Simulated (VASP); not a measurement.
Runs of VASP 6.6.1 on AcSb. The structure is that of space group P6_3/mmc (No. 194), or close to it. The cells are those of the table. 

| task | cell | k mesh | cutoff (eV) | gap on the mesh (eV) | pressure (GPa) |
| --- | --- | --- | --- | --- | --- |
| single point | a = 5.815, b = 5.815, c = 6.784 Å, angles 90.0, 90.0, 120.0°, 4 atoms | 4 × 4 × 2 | 520 | 0.25 | -2.2 |
| relaxation of shape and atoms at fixed volume | relaxed from a = 5.815, b = 5.815, c = 6.784 Å, angles 90.0, 90.0, 120.0°, 4 atoms | 4 × 4 × 2 | 600 | (a) | -2.3 |
| relaxation of shape and atoms at fixed volume | relaxed from a = 5.658, b = 5.658, c = 6.698 Å, angles 90.0, 90.0, 120.0°, 4 atoms | 6 × 6 × 6 | 600 | none | -0.1 |
| single point | a = 5.676, b = 5.676, c = 6.655 Å, angles 90.0, 90.0, 120.0°, 4 atoms | 6 × 6 × 6 | 520 | none | -0.1 |

Alike in all rows: level PBEsol; potentials or basis VASP PAW PBE potentials, release 64 (Ac, Sb); no spin polarisation; smearing gaussian 0.05 eV.

**Question.** Estimate the missing entries.

**Answer.** (a) 0.26.

Caveats: some runs use coarse meshes; the PAW data sets were made with another functional, which shifts forces and pressure a little; spin-orbit coupling is left out, which moves the levels of the heavy elements.

A k mesh can miss the band edges, and the runs leave out spin-orbit coupling on Ac, Sb.

A gap of «none» marks levels without a gap at the run's occupations.

Wall-clock times with 4 atoms in the input: PBEsol single point (2 runs), 38 to 82 s each; PBEsol cell relaxation (2 runs), 60 s to 3.4 min each. They ran on one MPI rank of Intel Xeon 6975P-C (Granite Rapids). Launch command: `mpirun -np 1 vasp_std > vasp.out`. The times give a sense of scale, and aren't a controlled comparison. The hosts were shared with other jobs.
